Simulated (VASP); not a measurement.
# Cu2NiO3 (P-3m1) in VASP: single point with PBE

Aim: the single point of Cu2NiO3 with PBE.

Program: VASP 6.6.1. These are calculated values, not measurements. Logs are shortened: lines on timing, memory, paths and dates and some standing lists are left out, and cuts for length are marked.

### 1 The cell of the first run

The structure is trigonal, space group P-3m1 (No. 164). The conventional cell has a = 4.514 Å, b = 4.514 Å, c = 3.740 Å, α = 90.00°, β = 90.00°, γ = 120.00°. Cu (site symmetry 3m) has 3 O at 1.75 Å within 2.3 Å. Within 3.8 Å of Ni (site symmetry -3m) lie 6 Cu at 2.70 Å and 12 O at 2.93 Å and 2 Ni at 3.74 Å. O (site symmetry 2/m) has 2 Cu at 1.75 Å and 4 O at 2.26 Å within 2.3 Å.

The cell was generated, and may not be a known phase.

### 2 Single point, PBE, collinear spin, ferromagnetic start

INCAR reads:

```
PREC = Accurate
ENCUT = 600
EDIFF = 1E-6
ISMEAR = 0
SIGMA = 0.1
LREAL = False
LASPH = True
NELM = 200
ALGO = Normal
ISIF = 2
LWAVE = False
LCHARG = False
ISPIN = 2
MAGMOM = 1 1 2 0 0 0
LORBIT = 11
LMAXMIX = 4
GGA = PE
NBANDS = 38
GGA_COMPAT = False
```

KPOINTS reads:

```
regular mesh
0
Gamma
  6 6 4
```

POSCAR reads:

```
Cu2NiO3
1.0
    4.5136338800      0.0000000000      0.0000000000
   -2.2568169400      3.9089216000      0.0000000000
    0.0000000000      0.0000000000      3.7404017900
Cu Ni O
2 1 3
Direct
    0.6666666700      0.3333333300      0.3120999900
    0.3333333300      0.6666666700      0.6879000100
    0.0000000000      0.0000000000      0.5000000000
    0.5000000000      0.0000000000      0.0000000000
    0.0000000000      0.5000000000      0.0000000000
    0.5000000000      0.5000000000      0.0000000000
```

Potentials or basis: VASP PAW PBE potentials, release 64 (Cu, Ni, O).

On the command line:

```console
$ cat potpaw_PBE.64/Cu/POTCAR potpaw_PBE.64/Ni/POTCAR potpaw_PBE.64/O/POTCAR > POTCAR
$ mpirun -np 1 vasp_std > vasp.out
```

OUTCAR:

```text
PREC = Accurate
   ENCUT = 600
   EDIFF = 1E-6
   ISMEAR = 0
   LREAL = False
   LASPH = True
   NELM = 200
   ISIF = 2
   ISPIN = 2
   LORBIT = 11
   GGA = PE

 ion  position               nearest neighbor table
   1  0.667  0.333  0.312-   4 1.75   5 1.75   6 1.75   3 2.70   3 2.70   3 2.70
   2  0.333  0.667  0.688-   4 1.75   5 1.75   6 1.75   3 2.70   3 2.70   3 2.70
   3  0.000  0.000  0.500-   1 2.70   2 2.70   2 2.70   1 2.70   1 2.70   2 2.70
   4  0.500  0.000  0.000-   1 1.75   2 1.75
   5  0.000  0.500  0.000-   1 1.75   2 1.75
   6  0.500  0.500  0.000-   1 1.75   2 1.75

  LATTYP: Found a hexagonal cell.
 ALAT       =     4.5136338800
 C/A-ratio  =     0.8286896743

  Lattice vectors:

 A1 = (   4.5136338800,   0.0000000000,   0.0000000000)
 A2 = (  -2.2568169400,   3.9089216000,   0.0000000000)
 A3 = (   0.0000000000,   0.0000000000,   3.7404017900)

Analysis of symmetry for initial positions (statically):
=====================================================================
 Subroutine PRICEL returns:
 Original cell was already a primitive cell.

 Routine SETGRP: Setting up the symmetry group for a
 hexagonal supercell.

 Subroutine GETGRP returns: Found 12 space group operations
 (whereof 12 operations were pure point group operations)
 out of a pool of 24 trial point group operations.

The static configuration has the point symmetry D_3d.

Analysis of symmetry for dynamics (positions and initial velocities):
=====================================================================
 Subroutine PRICEL returns:
 Original cell was already a primitive cell.

 Routine SETGRP: Setting up the symmetry group for a
 hexagonal supercell.

 Subroutine GETGRP returns: Found 12 space group operations
 (whereof 12 operations were pure point group operations)
 out of a pool of 24 trial point group operations.

The dynamic configuration has the point symmetry D_3d.

Analysis of structural, dynamic, and magnetic symmetry:
=====================================================================
 Subroutine PRICEL returns:
 Original cell was already a primitive cell.

 Routine SETGRP: Setting up the symmetry group for a
 hexagonal supercell.

 Subroutine GETGRP returns: Found 12 space group operations
 (whereof 12 operations were pure point group operations)
 out of a pool of 24 trial point group operations.

The overall configuration has the point symmetry D_3d.

 Subroutine INISYM returns: Found 12 space group operations
 (whereof 12 operations are pure point group operations),
 and found     1 'primitive' translations

----------------------------------------------------------------------------------------

                                     Primitive cell

  volume of cell :      65.9936

  direct lattice vectors                    reciprocal lattice vectors
     4.513633880  0.000000000  0.000000000     0.221550978  0.127912517  0.000000000
    -2.256816940  3.908921600  0.000000000     0.000000000  0.255825034  0.000000000
     0.000000000  0.000000000  3.740401790     0.000000000  0.000000000  0.267350958

  length of vectors
     4.513633880  4.513633877  3.740401790     0.255825034  0.255825034  0.267350958

  position of ions in fractional coordinates (direct lattice)
     0.666666670  0.333333330  0.312099990
     0.333333330  0.666666670  0.687900010
     0.000000000  0.000000000  0.500000000
     0.500000000  0.000000000  0.000000000
     1.000000000  0.500000000  0.000000000
     0.500000000  0.500000000  0.000000000

  ion indices of the primitive-cell ions
   primitive index   ion index
                 1           1
                 2           2
                 3           3
                 4           4
                 5           5
                 6           6

----------------------------------------------------------------------------------------

 KPOINTS: regular mesh

[... 24 lines left out ...]
  0.000000  0.000000  0.000000      1.000000
  0.166667  0.000000  0.000000      6.000000
  0.333333  0.000000  0.000000      6.000000
  0.500000  0.000000  0.000000      3.000000
  0.166667  0.166667  0.000000      6.000000
  0.333333  0.166667  0.000000     12.000000
[... 16 lines left out ...]
  0.333333  0.166667  0.500000     12.000000
  0.333333  0.333333  0.500000      2.000000
   k-points           NKPTS =     24   k-points in BZ     NKDIM =     24   number of bands    NBANDS=     38
   number of dos      NEDOS =    301   number of ions     NIONS =      6
   total plane-waves  NPLWV =  38880
   dimension x,y,z NGX =    36 NGY =   36 NGZ =   30
   dimension x,y,z NGXF=    72 NGYF=   72 NGZF=   60
   ions per type =               2   1   3
   NGX,Y,Z   is equivalent  to a cutoff of  13.26, 13.26, 13.33 a.u.
   NGXF,Y,Z  is equivalent  to a cutoff of  26.52, 26.52, 26.67 a.u.
 SYSTEM =  unknown system
   PREC   = accura    normal or accurate (medium, high low for compatibility)
   ISTART =      0    job   : 0-new  1-cont  2-samecut
   ICHARG =      2    charge: 1-file 2-atom 10-const
   ISPIN  =      2    spin polarized calculation?
   LNONCOLLINEAR =      F non collinear calculations
   LSORBIT =      F    spin-orbit coupling
   LASPH  =      T    aspherical Exc in radial PAW
   ENCUT  =  600.0 eV  44.10 Ry    6.64 a.u.   9.01  9.01  7.47*2*pi/ulx,y,z
   NELM   =    200;   NELMIN=  2; NELMDL= -5     # of ELM steps
   EDIFF  = 0.1E-05   stopping-criterion for ELM
   LREAL  =      F    real-space projection
   EDIFFG = 0.1E-04   stopping-criterion for IOM
   NSW    =      0    number of steps for IOM
   IBRION =     -1    ionic relax: 0-MD 1-quasi-New 2-CG
   NFREE  =      0    steps in history (QN), initial steepest desc. (CG)
   ISIF   =      2    stress and relaxation
   ISYM   =      2    0-nonsym 1-usesym 2-fastsym
   POTIM  = 0.5000    time-step for ionic-motion
   TEBEG  =    0.0;   TEEND  =   0.0 temperature during run
   PSTRESS=    0.0 pullay stress
   NELECT =      50.0000    total number of electrons
   NUPDOWN=      -1.0000    fix difference up-down
   EMIN   =  10.00;   EMAX   =-10.00  energy-range for DOS
   EFERMI =   0.00;   METHOD = LEGACY
   ISMEAR =     0;   SIGMA  =   0.10  broadening in eV -4-tet -1-fermi 0-gaus
   EFERMI_NEDOS =   21; number of points for ismear=-14 and -15
   IALGO  =     38    algorithm
   IMIX   =      4    mixing-type and parameters
     AMIX     =   0.40;   BMIX     =  1.00
     AMIX_MAG =   1.60;   BMIX_MAG =  1.00
  volume/ion in A,a.u.               =      11.00        74.22
  Fermi-wavevector in a.u.,A,eV,Ry     =   1.492443  2.820308 30.305414  2.227385
  Thomas-Fermi vector in A             =   2.604970
   LORBIT       =     11    0 simple, 1 ext, 2 COOP (PROOUT), +10 PAW based schemes
   GGA     = PE    functional components
   LHFCALC =     F    Hartree Fock is set to
   AEXX    =    0.0000 exact exchange contribution
   IVDW    =     0    specifies the selected vdW correction
   LEPSILON=     F    determine dielectric tensor
   LRPA    =     F    only Hartree local field effects (RPA)
 spin polarized calculation
 Gauss-broadening in eV      SIGMA  =   0.10
  energy-cutoff  :      600.00
  volume of cell :       65.99
 maximum number of plane-waves:      2220
   NGX = 17   NGY = 17   NGZ = 15

 number of electron      50.0000014 magnetization       1.4015748

 Free energy of the ion-electron system (eV)
  ---------------------------------------------------
  ext. energy  EPLUGINS =         0.00000000
  ---------------------------------------------------
  free energy    TOTEN  =       -22.66362887 eV

  energy without entropy =      -22.63237822  energy(sigma->0) =      -22.64800354

 E-fermi :   4.7904     XC(G=0): -11.4937

 val. band max:        4.7859376354   @ k =   0.1667   0.1667   0.2500
 cond. band min:       4.8049659890   @ k =   0.3333   0.1667   0.0000
 fundamental gap:      0.0190283535
 Fermi energy:         4.7903957843

 spin component 1

 k-point     1 :       0.0000    0.0000    0.0000
  band No.  band energies     occupation
      1     -15.2706      1.00000
      2     -12.7919      1.00000
      3     -12.7919      1.00000
      4      -3.4310      1.00000
      5      -1.8926      1.00000
      6      -1.8926      1.00000
[... 949 lines left out ...]
     36      18.1523      0.00000
     37      21.9573      0.00000
 Fermi energy:         4.7903957843

 spin component 2

 k-point     1 :       0.0000    0.0000    0.0000
  band No.  band energies     occupation
      1     -15.0758      1.00000
      2     -12.5650      1.00000
      3     -12.5650      1.00000
      4      -3.3450      1.00000
      5      -1.7862      1.00000
      6      -1.7862      1.00000
[... 949 lines left out ...]
     36      18.3074      0.00000
     37      21.9312      0.00000
 [bands above 37 left out]

------------------------ aborting loop because EDIFF is reached ----------------------------------------

  FORCE on cell =-STRESS in cart. coord.  units (eV):
  Direction    XX          YY          ZZ          XY          YZ          ZX
  --------------------------------------------------------------------------------------
  -------------------------------------------------------------------------------------
  Total       11.7625581     11.7625580      4.1596779     -0.0000000      0.0000000      0.0000000
  in kB      285.5688400    285.5688395    100.9877603     -0.0000000      0.0000000      0.0000000
  external PRESSURE =     224.0418133 kB  Pullay stress =       0.0000000 kB

 VOLUME and BASIS-vectors are now :
 -----------------------------------------------------------------------------
  energy-cutoff  :      600.00
  volume of cell :       65.99
      direct lattice vectors                 reciprocal lattice vectors
     4.513633880  0.000000000  0.000000000     0.221550978  0.127912517  0.000000000
    -2.256816940  3.908921600  0.000000000     0.000000000  0.255825034  0.000000000
     0.000000000  0.000000000  3.740401790     0.000000000  0.000000000  0.267350958

 POSITION                                       TOTAL-FORCE (eV/Angst)
 -----------------------------------------------------------------------------------
      2.25682      1.30297      1.16738        -0.000000      0.000000      3.878437
     -0.00000      2.60595      2.57302         0.000000     -0.000000     -3.878437
      0.00000      0.00000      1.87020        -0.000000      0.000000      0.000000
      2.25682      0.00000      0.00000        -0.000000      0.000000      0.000000
     -1.12841      1.95446      0.00000        -0.000000      0.000000      0.000000
      1.12841      1.95446      0.00000        -0.000000      0.000000      0.000000
 -----------------------------------------------------------------------------------
    total drift:                                0.000000      0.000000     -0.000000

  FREE ENERGIE OF THE ION-ELECTRON SYSTEM (eV)
  ---------------------------------------------------
  free  energy   TOTEN  =       -22.6636288653 eV

  energy  without entropy=      -22.6323782215  energy(sigma->0) =      -22.64800354

 total charge

# of ion       s       p       d       tot
------------------------------------------
    1        0.446   0.575   9.162  10.183
    2        0.446   0.575   9.162  10.183
    3        0.274   0.151   8.361   8.787
    4        1.612   3.306   0.000   4.918
    5        1.612   3.306   0.000   4.918
    6        1.612   3.306   0.000   4.918
--------------------------------------------------
tot          6.004  11.219  26.685  43.908

 magnetization (x)

# of ion       s       p       d       tot
------------------------------------------
    1       -0.003  -0.006   0.033   0.024
    2       -0.003  -0.006   0.033   0.024
    3        0.003  -0.001   0.948   0.950
    4        0.001   0.125   0.000   0.126
    5        0.001   0.125   0.000   0.126
    6        0.001   0.125   0.000   0.126
--------------------------------------------------
tot          0.000   0.362   1.014   1.377
```

It took 3.8 min on 1 thread of Oxide Virtual Turin-like, shared host; peak memory 0.25 GiB.

What came out:

* Free energy: -22.6636 eV
* Pressure: 22.4 GPa
* Largest force: 3.878 eV/Å
* Net moment: 1.40 μB per cell
* Site moments: Cu +0.02; Ni +0.95; O +0.13 μB
* Valence electrons inside the program's atomic spheres: Cu 10.18; Ni 8.79; O 4.92

Forces in eV/Å, atoms in the order of the input:
```
Cu   0.000  0.000  3.878
Cu   0.000  0.000 -3.878
Ni   0.000  0.000  0.000
O    0.000  0.000  0.000
O    0.000  0.000  0.000
O    0.000  0.000  0.000
```

Levels at points of the mesh, in eV from the Fermi level:
Spin up:
| k point | band 23 | band 24 | band 25 | band 26 | band 27 | band 28 | band 29 | band 30 |
| --- | --- | --- | --- | --- | --- | --- | --- | --- |
| (0.00, 0.00, 0.00) | -1.11 | -0.97 | -0.97 | -0.29 | 1.18 | 1.18 | 5.81 | 7.54 |
| (0.50, 0.00, 0.00) | -0.81 | -0.78 | -0.51 | -0.46 | 0.53 | 1.24 | 1.50 | 5.25 |
| (0.00, 0.00, 0.50) | -0.51 | -0.51 | -0.27 | 1.33 | 1.33 | 1.45 | 4.56 | 5.92 |
| (0.50, 0.00, 0.50) | -1.09 | -1.05 | -0.76 | -0.68 | 0.85 | 2.57 | 3.57 | 6.31 |
Spin down:
```
           k point  band 21  band 22  band 23  band 24  band 25  band 26  band 27  band 28
(0.00, 0.00, 0.00)    -0.71    -0.55    -0.55    -0.21    -0.21     0.13     1.34     1.34
(0.50, 0.00, 0.00)    -0.75    -0.43    -0.40    -0.20     0.05     0.20     0.54     1.43
(0.00, 0.00, 0.50)    -0.20    -0.20     0.16     0.26     0.26     1.52     1.52     1.65
(0.50, 0.00, 0.50)    -0.77    -0.57    -0.40    -0.31    -0.18     0.12     1.03     2.75
```

Caveat: the k points lie up to 0.42 Å⁻¹ apart; semilocal functionals often make such compounds metallic where correlation or magnetic order opens a gap, which also shifts bond lengths; forces of over 1 eV/Å act on the atoms, so gaps and moduli don't describe the material at rest. With open d or f shells a metallic result of PBE can be an artefact of self-interaction; +U or a hybrid may open a gap.
